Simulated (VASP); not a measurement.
Input of a VASP 6.6.1 run:

INCAR

```
SYSTEM = Sb
ALGO = Normal
EDIFF = 1E-8
ENCUT = 400
GGA = PS
GGA_COMPAT = .False.
ISIF = 2
ISMEAR = -1
LASPH = .True.
LCHARG = .False.
LEFG = .True.
LREAL = .False.
LWAVE = .False.
NBANDS = 8
NELM = 120
PREC = Accurate
SIGMA = 0.05
```

File KPOINTS:

```
k-points
0
Gamma
  13 13 13
  0 0 0
```

POSCAR

```
Sb
1.0
    3.0652000000      0.0000000000      0.0000000000
    0.0000000000      3.0652000000      0.0000000000
    0.0000000000      0.0000000000      3.1600000000
Sb
1
Direct
    0.0000000000      0.0000000000      0.0000000000
```

Potentials or basis: VASP PAW PBE potentials, release 64 (Sb).

Launch:

```console
$ cat potpaw_PBE.64/Sb/POTCAR > POTCAR
$ mpirun -np 1 vasp_std > vasp.out
```

Q: Predict the band gap on the k mesh.

A: Zero (an odd number of electrons rules out a gap without spin polarisation).

Q: What does it give for the pressure?

A: -1.9 GPa.

Electric field gradients, principal values (V/Å²):
| atom | least | middle | greatest (by size) |
| --- | --- | --- | --- |
| 1 Sb | -5.663 | -5.663 | 11.327 |

Caveat: the cell differs from its parent crystal (equal xx and yy strain of -3 %); without QUAD_EFG the Cq values of the log hold for a quadrupole moment of 1 mb, not for the nuclei; the PAW data sets were made with another functional, which shifts forces and pressure a little; spin-orbit coupling is left out, which moves the levels of the heavy elements; an odd number of electrons without spin polarisation forces a metal; a magnetic or distorted state may lie lower.

Run time: the VASP run behind this took 35 s (wall time) on one MPI rank of Intel Xeon 8481C. The host was shared with other jobs.
